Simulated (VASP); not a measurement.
Al, 6 atoms in the cell. The cell holds a slab with vacuum, 6 atoms: a = 2.816 Å, b = 2.816 Å, c = 19.797 Å, α = 90.00°, β = 90.00°, γ = 60.00°. 

```yaml
Program: VASP 6.6.1
Task: single point
Functional: PBE
Dispersion: D3(BJ)
Potentials_or_basis: VASP PAW PBE potentials, release 64 (Al)
Cutoff: 500 eV
k_mesh: 24 × 24 × 5
Occupations: gaussian, width 0.15 eV
Spin: no spin polarisation
Dipole_correction: no
Further_INCAR_settings: ALGO = Normal; EDIFF = 1e-06; NBANDS = 18
```

Potentials or basis: VASP PAW PBE potentials, release 64 (Al).

Command:

```console
$ cat potpaw_PBE.64/Al/POTCAR > POTCAR
$ mpirun -np 1 vasp_std > vasp.out
```

Hardware: 1 thread of Oxide Virtual Turin-like Processor, with other jobs on the host.

Question: Estimate the wall time of this run.

Answer: Run time: 19 min on 1 thread of Oxide Virtual Turin-like Processor, with other jobs on the host, peak memory 0.56 GiB. Counts: scf iterations 17, k points 279.
